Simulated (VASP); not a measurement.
# RbAu2 in VASP: further runs

RbAu2 is run at these levels: PBE; tasks: single point, relaxation of cell and atoms.

Everything below comes from runs of VASP 6.6.1. Logs are shortened: lines on timing, memory, paths and dates and some standing lists are left out, and cuts for length are marked.

### Step 1. The cell of the first run

The typed cell holds 6 atoms: a = 4.720 Å, b = 4.956 Å, c = 8.197 Å, α = 90.03°, β = 89.71°, γ = 90.00°.

### Step 2. Single point, PBE

Input file INCAR:

```
SYSTEM = RbAu2
PREC = Accurate ; ENCUT = 520
EDIFF = 1E-6 ; ISMEAR = 0
SIGMA = 0.2 ; LREAL = .FALSE.
LASPH = .TRUE. ; NELM = 100
ALGO = Fast ; ISIF = 2
LWAVE = .FALSE. ; LCHARG = .TRUE.
GGA = PE ; LELF = .TRUE.
LVHAR = .TRUE. ; NBANDS = 40
```

Input file KPOINTS:

```
regular mesh
0
G
  6 4 4
  0 0 0
```

Input file POSCAR:

```
RbAu2
1.0
   -2.3494877838      4.0937090907      0.0001976144
   -0.0012881866     -0.0005700336      4.9564275030
    7.0887448934      4.1167336016     -0.0019464267
Rb Au
2 4
Direct
    0.4987529018      0.4997186045      0.4997493780
   -0.0003446472      0.5001267206      0.0001360842
    0.5012861053      0.0019281106      0.1664402487
    1.0011474701     -0.0019169970      0.6664984421
    0.9996117833      0.0015451815      0.3336083017
    0.4995463867     -0.0014016202      0.8335675453
```

Potentials or basis: VASP PAW PBE potentials, release 64 (Rb_sv, Au).

The run is started by

```
$ cat potpaw_PBE.64/Rb_sv/POTCAR potpaw_PBE.64/Au/POTCAR > POTCAR
$ mpirun -np 1 vasp_std > vasp.out
```

OUTCAR:

```text
SYSTEM = RbAu2
   PREC = Accurate
   ENCUT = 520
   EDIFF = 1E-6
   ISMEAR = 0
   LREAL = .FALSE.
   LASPH = .TRUE.
   NELM = 100
   ISIF = 2
   GGA = PE

 ion  position               nearest neighbor table
   1  0.499  0.500  0.500-   4 3.67   5 3.67   5 3.68   4 3.68   3 3.68   6 3.69   5 3.69   4 3.69
                             5 3.69   6 3.70   3 3.70   4 3.70   2 4.72   2 4.72   2 4.74   2 4.74
   2  1.000  0.500  0.000-   3 3.67   6 3.68   3 3.68   6 3.68   6 3.68   4 3.68   5 3.69   3 3.69
                             5 3.69   6 3.69   4 3.70   3 3.70   1 4.72   1 4.72   1 4.74   1 4.74
   3  0.501  0.002  0.166-   5 2.73   6 2.73   5 2.73   2 3.67   2 3.68   1 3.68   2 3.69   1 3.70
                             2 3.70
   4  0.001  0.998  0.666-   6 2.73   5 2.73   6 2.73   1 3.67   1 3.68   2 3.68   1 3.69   2 3.70
                             1 3.70
   5  1.000  0.002  0.334-   3 2.73   4 2.73   3 2.73   1 3.67   1 3.68   2 3.69   1 3.69   1 3.69
                             2 3.69
   6  0.500  0.999  0.834-   4 2.73   3 2.73   4 2.73   2 3.68   2 3.68   2 3.68   1 3.69   2 3.69
                             1 3.70

  LATTYP: Found a triclinic cell.
 ALAT       =     9.4382610048
 B/A-ratio  =     0.5000937747
 C/A-ratio  =     0.5251420469
 COS(alpha) =     0.0000714909
 COS(beta)  =     0.0004873468
 COS(gamma) =     0.4956539216

  Lattice vectors:

 A1 = (   9.4382326772,   0.0230245109,  -0.0021440411)
 A2 = (   2.3494877838,  -4.0937090907,  -0.0001976144)
 A3 = (   0.0012881866,   0.0005700336,  -4.9564275030)

Analysis of symmetry for initial positions (statically):
=====================================================================
 Subroutine PRICEL returns:
 Original cell was already a primitive cell.

 Routine SETGRP: Setting up the symmetry group for a
 triclinic supercell.

 Subroutine GETGRP returns: Found  1 space group operations
 (whereof  1 operations were pure point group operations)
 out of a pool of  2 trial point group operations.

The static configuration has the point symmetry C_1 .

Analysis of symmetry for dynamics (positions and initial velocities):
=====================================================================
 Subroutine PRICEL returns:
 Original cell was already a primitive cell.

 Routine SETGRP: Setting up the symmetry group for a
 triclinic supercell.

 Subroutine GETGRP returns: Found  1 space group operations
 (whereof  1 operations were pure point group operations)
 out of a pool of  2 trial point group operations.

The dynamic configuration has the point symmetry C_1 .

 Subroutine INISYM returns: Found  1 space group operations
 (whereof  1 operations are pure point group operations),
 and found     1 'primitive' translations

----------------------------------------------------------------------------------------

                                     Primitive cell

  volume of cell :     191.7715

  direct lattice vectors                    reciprocal lattice vectors
    -2.349487784  4.093709091  0.000197614    -0.106398986  0.183212062 -0.000006582
    -0.001288187 -0.000570034  4.956427503     0.000045792  0.000016542  0.201758236
     7.088744893  4.116733602 -0.001946427     0.105803912  0.060723658  0.000034482

  length of vectors
     4.720015572  4.956427703  8.197426639     0.211866477  0.201758242  0.121991113

  position of ions in fractional coordinates (direct lattice)
     0.498752902  0.499718605  0.499749378
     0.999655353  0.500126721  0.000136084
     0.501286105  0.001928111  0.166440249
     0.001147470  0.998083003  0.666498442
     0.999611783  0.001545181  0.333608302
     0.499546387  0.998598380  0.833567545

  ion indices of the primitive-cell ions
   primitive index   ion index
                 1           1
                 2           2
                 3           3
                 4           4
                 5           5
                 6           6

----------------------------------------------------------------------------------------

 KPOINTS: regular mesh

Automatic generation of k-mesh.
 Grid dimensions read from file:
 generate k-points for:    6    4    4

 Generating k-lattice:

  Cartesian coordinates                     Fractional coordinates (reciprocal lattice)
    -0.017733164  0.030535344 -0.000001097     0.166666667  0.000000000 -0.000000000
     0.000011448  0.000004135  0.050439559    -0.000000000  0.250000000  0.000000000
     0.026450978  0.015180915  0.000008621     0.000000000 -0.000000000  0.250000000

  Length of vectors
     0.035311079  0.050439560  0.030497778

  Shift w.r.t. Gamma in fractional coordinates (k-lattice)
     0.000000000  0.000000000  0.000000000

 Subroutine IBZKPT returns following result:
 ===========================================

 Found     52 irreducible k-points:

 Following reciprocal coordinates:
            Coordinates               Weight
  0.000000  0.000000  0.000000      1.000000
  0.166667 -0.000000  0.000000      2.000000
  0.333333 -0.000000  0.000000      2.000000
  0.500000 -0.000000  0.000000      1.000000
 -0.000000  0.250000  0.000000      2.000000
  0.166667  0.250000  0.000000      2.000000
[... 16 lines left out ...]
  0.333333  0.250000  0.250000      2.000000
  0.500000  0.250000  0.250000      2.000000
 [... further k-points ...]
   k-points           NKPTS =     52   k-points in BZ     NKDIM =     52   number of bands    NBANDS=     40
   number of dos      NEDOS =    301   number of ions     NIONS =      6
   total plane-waves  NPLWV =  92160
   dimension x,y,z NGX =    36 NGY =   40 NGZ =   64
   dimension x,y,z NGXF=    72 NGYF=   80 NGZF=  128
   ions per type =               2   4
   NGX,Y,Z   is equivalent  to a cutoff of  12.68, 13.42, 12.98 a.u.
   NGXF,Y,Z  is equivalent  to a cutoff of  25.36, 26.83, 25.96 a.u.
 SYSTEM =  RbAu2
   PREC   = accura    normal or accurate (medium, high low for compatibility)
   ISTART =      0    job   : 0-new  1-cont  2-samecut
   ICHARG =      2    charge: 1-file 2-atom 10-const
   ISPIN  =      1    spin polarized calculation?
   LNONCOLLINEAR =      F non collinear calculations
   LSORBIT =      F    spin-orbit coupling
   LASPH  =      T    aspherical Exc in radial PAW
   ENCUT  =  520.0 eV  38.22 Ry    6.18 a.u.   8.78  9.22 15.24*2*pi/ulx,y,z
   NELM   =    100;   NELMIN=  2; NELMDL= -5     # of ELM steps
   EDIFF  = 0.1E-05   stopping-criterion for ELM
   LREAL  =      F    real-space projection
   EDIFFG = 0.1E-04   stopping-criterion for IOM
   NSW    =      0    number of steps for IOM
   IBRION =     -1    ionic relax: 0-MD 1-quasi-New 2-CG
   NFREE  =      0    steps in history (QN), initial steepest desc. (CG)
   ISIF   =      2    stress and relaxation
   ISYM   =      2    0-nonsym 1-usesym 2-fastsym
   POTIM  = 0.5000    time-step for ionic-motion
   TEBEG  =    0.0;   TEEND  =   0.0 temperature during run
   PSTRESS=    0.0 pullay stress
   NELECT =      62.0000    total number of electrons
   NUPDOWN=      -1.0000    fix difference up-down
   EMIN   =  10.00;   EMAX   =-10.00  energy-range for DOS
   EFERMI =   0.00;   METHOD = LEGACY
   ISMEAR =     0;   SIGMA  =   0.20  broadening in eV -4-tet -1-fermi 0-gaus
   EFERMI_NEDOS =   21; number of points for ismear=-14 and -15
   IALGO  =     68    algorithm
   IMIX   =      4    mixing-type and parameters
     AMIX     =   0.40;   BMIX     =  1.00
     AMIX_MAG =   1.60;   BMIX_MAG =  1.00
  volume/ion in A,a.u.               =      31.96       215.69
  Fermi-wavevector in a.u.,A,eV,Ry     =   1.123597  2.123291 17.176962  1.262471
  Thomas-Fermi vector in A             =   2.260264
   LORBIT       =      0    0 simple, 1 ext, 2 COOP (PROOUT), +10 PAW based schemes
   GGA     = PE    functional components
   LHFCALC =     F    Hartree Fock is set to
   AEXX    =    0.0000 exact exchange contribution
   IVDW    =     0    specifies the selected vdW correction
   LEPSILON=     F    determine dielectric tensor
   LRPA    =     F    only Hartree local field effects (RPA)
 non-spin polarized calculation
 RMM-DIIS sequential band-by-band and
 Gauss-broadening in eV      SIGMA  =   0.20
  energy-cutoff  :      520.00
  volume of cell :      191.77
 maximum number of plane-waves:      5204
   NGX = 17   NGY = 19   NGZ = 31

 number of electron      62.0000001 magnetization

 Free energy of the ion-electron system (eV)
  ---------------------------------------------------
  ext. energy  EPLUGINS =         0.00000000
  ---------------------------------------------------
  free energy    TOTEN  =       -16.14912329 eV

  energy without entropy =      -16.10491919  energy(sigma->0) =      -16.12702124

 E-fermi :   2.6266     XC(G=0):  -8.7624

 val. band max:        2.6144531156   @ k =  -0.0000   0.2500   0.2500
 cond. band min:       2.7345527282   @ k =   0.3333   0.5000   0.5000
 fundamental gap:      0.1200996126
 Fermi energy:         2.6266314687

 k-point     1 :       0.0000    0.0000    0.0000
  band No.  band energies     occupation
      1     -24.2517      2.00000
      2     -24.2442      2.00000
      3      -8.5400      2.00000
      4      -8.3854      2.00000
      5      -8.3522      2.00000
      6      -8.3513      2.00000
[... 32 lines left out ...]
     39       7.6152      0.00000
     40       9.2767      0.00000

 k-point     2 :       0.1667   -0.0000    0.0000
  band No.  band energies     occupation
      1     -24.2502      2.00000
      2     -24.2437      2.00000
      3      -8.5218      2.00000
      4      -8.4168      2.00000
      5      -8.3900      2.00000
      6      -8.3590      2.00000
[... 32 lines left out ...]
     39       8.2399      0.00000
     40       9.0079      0.00000

 k-point     3 :       0.3333   -0.0000    0.0000
  band No.  band energies     occupation
      1     -24.2469      2.00000
      2     -24.2432      2.00000
      3      -8.4783      2.00000
      4      -8.4758      2.00000
      5      -8.4648      2.00000
      6      -8.3825      2.00000
[... 853 lines left out ...]
  band No.  band energies     occupation
      1     -24.2454      2.00000
      2     -24.2428      2.00000
      3      -8.4977      2.00000
      4      -8.4717      2.00000
      5      -8.4243      2.00000
      6      -8.3761      2.00000
[... 32 lines left out ...]
     39       8.6316      0.00000
     40       9.4837      0.00000

 k-point    24 :       0.5000    0.2500    0.2500
  band No.  band energies     occupation
      1     -24.2433      2.00000
      2     -24.2431      2.00000
      3      -8.5095      2.00000
      4      -8.5082      2.00000
      5      -8.4025      2.00000
      6      -8.4008      2.00000
[... 32 lines left out ...]
     39       9.0362      0.00000
     40       9.0877      0.00000

 [... further k-points ...]

------------------------ aborting loop because EDIFF is reached ----------------------------------------

  FORCE on cell =-STRESS in cart. coord.  units (eV):
  Direction    XX          YY          ZZ          XY          YZ          ZX
  --------------------------------------------------------------------------------------
  -------------------------------------------------------------------------------------
  Total        0.0828148     -0.0269255      0.0824476      0.0086203      0.0022926      0.0057907
  in kB        0.6918859     -0.2249519      0.6888182      0.0720192      0.0191541      0.0483787
  external PRESSURE =       0.3852507 kB  Pullay stress =       0.0000000 kB

 VOLUME and BASIS-vectors are now :
 -----------------------------------------------------------------------------
  energy-cutoff  :      520.00
  volume of cell :      191.77
      direct lattice vectors                 reciprocal lattice vectors
    -2.349487784  4.093709091  0.000197614    -0.106398986  0.183212062 -0.000006582
    -0.001288187 -0.000570034  4.956427503     0.000045792  0.000016542  0.201758236
     7.088744893  4.116733602 -0.001946427     0.105803912  0.060723658  0.000034482

 POSITION                                       TOTAL-FORCE (eV/Angst)
 -----------------------------------------------------------------------------------
      2.37014      4.09880      2.47594        -0.001012      0.008136      0.001814
     -2.34836      4.09257      2.47904        -0.003245      0.001851      0.000145
      0.00208      2.73731      0.00933         0.012296      0.003110     -0.008810
      4.72066      2.74792      4.94563         0.011169      0.002851      0.008824
      0.01629      5.46550      0.00721        -0.009550     -0.008099     -0.007091
      4.73398      5.47600      4.94796        -0.009658     -0.007849      0.005117
 -----------------------------------------------------------------------------------
    total drift:                                0.000066     -0.000039     -0.000014

  FREE ENERGIE OF THE ION-ELECTRON SYSTEM (eV)
  ---------------------------------------------------
  free  energy   TOTEN  =       -16.1491232888 eV

  energy  without entropy=      -16.1049191934  energy(sigma->0) =      -16.12702124
```

It took 12 min on 1 thread of Intel Xeon 8259CL, shared host; peak memory 0.49 GiB.

What came out:

```
Free energy            : -16.1491 eV
Pressure               : 0.0 GPa
Largest force          : 0.015 eV/Å
Band gap on the k mesh : zero (bands 31 and 32 overlap by 2.29 eV)
```

Forces in eV/Å, atoms in the order of the input:
```
Rb  -0.001  0.008  0.002
Rb  -0.003  0.002  0.000
Au   0.012  0.003 -0.009
Au   0.011  0.003  0.009
Au  -0.010 -0.008 -0.007
Au  -0.010 -0.008  0.005
```

Stress tensor (GPa, compression positive):
```
 0.07  0.01  0.00
 0.01 -0.02  0.00
 0.00  0.00  0.07
```

Caveat: spin-orbit coupling is left out, which moves the levels of the heavy elements.

(Continued in part 2 of 2.)

The gap in the log of VASP goes by the Fermi energy; the results here count the filled bands.